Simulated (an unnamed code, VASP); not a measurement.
## SnSe2: VASP beside the unnamed code

```
CELL_PARAMETERS angstrom
0.00000 3.98979 5.96458
1.94323 0.00000 5.96458
1.94323 3.98979 0.00000
ATOMIC_POSITIONS crystal
Sn 0.00000 0.00000 0.00000
Se 0.34165 0.34165 0.65835
Se 0.65835 0.65835 0.34165
```

Alike in both runs: functional PBE; k mesh 14 × 14 × 14; occupations gaussian, width 0.1 eV; no spin polarisation.

The unnamed code relaxed the structure, and its values are those at the end. VASP's run is a single point on that final structure, the one shown.

|  | VASP | unnamed code |
| --- | --- | --- |
| version | VASP 6.6.1 | unnamed code |
| potentials or method | VASP PAW PBE potentials, release 64 (Sn_d, Se) | scalar-relativistic, plane waves, PAW |
| plane-wave cutoff (eV) | 520 | 420 |
| valence electrons in the cell | 26 | 46 |

|  | VASP | unnamed code | unnamed code less VASP |
| --- | --- | --- | --- |
| gap on the k mesh at the Fermi level (eV) | none | none | - |
| pressure (GPa) | 0.0 | 0.0 | -0.01 |
| rms of the force components (eV/Å) | 0.008 | 0.003 | -0.0054 |

A gap of «none» marks a metal or a gap that the smearing closes. VASP's potentials hold 26 valence electrons a cell and the unnamed code's 46, so a difference there can come from the potentials and not from the codes.

Time and hardware:

|  | VASP | unnamed code |
| --- | --- | --- |
| wall time | not given | 7.1 min |
| run on | 1 core | 1 thread |
| processor | Intel Xeon 6975P-C (Granite Rapids) | Arm Neoverse V2 |
| launch command | `mpirun -np 1 vasp_std > vasp.out` | `dft run input.yaml --threads 1 --pin off --max-ram 2560MiB --backend cpu --events-out ev --progress --plain --runs-dir out` |

Each run was timed once on a shared host, so it is rough. The unnamed code's time covers its whole relaxation, of 7 steps. The unnamed code was a development build.
